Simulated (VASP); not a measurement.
A run of VASP 6.6.1:

INCAR

```
ALGO = Normal ; EDIFF = 1E-6
ENCUT = 520 ; GGA = PE
GGA_COMPAT = F ; ISIF = 2
ISMEAR = -1 ; LASPH = T
LCHARG = T ; LELF = T
LREAL = F ; LVHAR = T
LWAVE = F ; NBANDS = 122
NELECT = 208.0 ; NELM = 120
PREC = Accurate ; SIGMA = 0.01
```

KPOINTS

```
k-points
0
Gamma
  1 1 1
```

File POSCAR:

```
Sn8HO16
1.0
    4.8274600300      4.8274600300      0.0000000000
   -4.8274600300      4.8274600300      0.0000000000
    0.0000000000      0.0000000000      6.4759066800
Sn O H
8 16 1
Direct
    0.0007670700      0.4961205241      0.2481332853
    0.5025576566      0.0082268936      0.2539439003
   -0.0240808830     -0.0073478599     -0.0024248342
    0.5067683595      0.5110030916     -0.0030193455
   -0.0001624042      0.4968853155      0.7457437605
    0.5045219401      0.0065410174      0.7371369348
    0.0021835499     -0.0027196497      0.4972787841
    0.4992688671      0.5074195301      0.4967963806
    0.0225354533      0.8045901936      0.2437485711
    0.5185285812      0.3133252250      0.2464524396
   -0.0248618319      0.1887237790      0.2464490424
    0.4759450075      0.7032583344      0.2446806414
    0.2937190554      0.0538844441     -0.0079551795
    0.8111149498      0.5252907293     -0.0025962388
    0.1986098267      0.4576269894     -0.0039724167
    0.6752299304     -0.0170305916     -0.0034325695
    0.0190092718      0.8049447278      0.7505290363
    0.5193479562      0.3126752973      0.7471812426
   -0.0226822178      0.1891142535      0.7483027844
    0.4768045692      0.7023834437      0.7484440773
    0.3080065895      0.0210985693      0.4960459066
    0.8057772567      0.5226867720      0.4967389369
    0.1931024792      0.4817604880      0.4971759414
    0.6970646011     -0.0180584613      0.4954756389
    0.2716459571      0.1992733226     -0.0181466482
```

Potentials or basis: VASP PAW PBE potentials, release 64 (Sn_d, O, H).

Run with:

```bash
$ cat potpaw_PBE.64/Sn_d/POTCAR potpaw_PBE.64/O/POTCAR potpaw_PBE.64/H/POTCAR > POTCAR
$ mpirun -np 1 vasp_gam > vasp.out
```

Hardware: 1 thread of Intel(R) Xeon(R) Processor (Emerald Rapids) (shared host).

Question: How long does it take, and how much memory?

Answer: Run time: 77 s on 1 thread of Intel(R) Xeon(R) Processor (Emerald Rapids) (shared host), peak memory 0.33 GiB. Counts: scf iterations 16, k points 1.
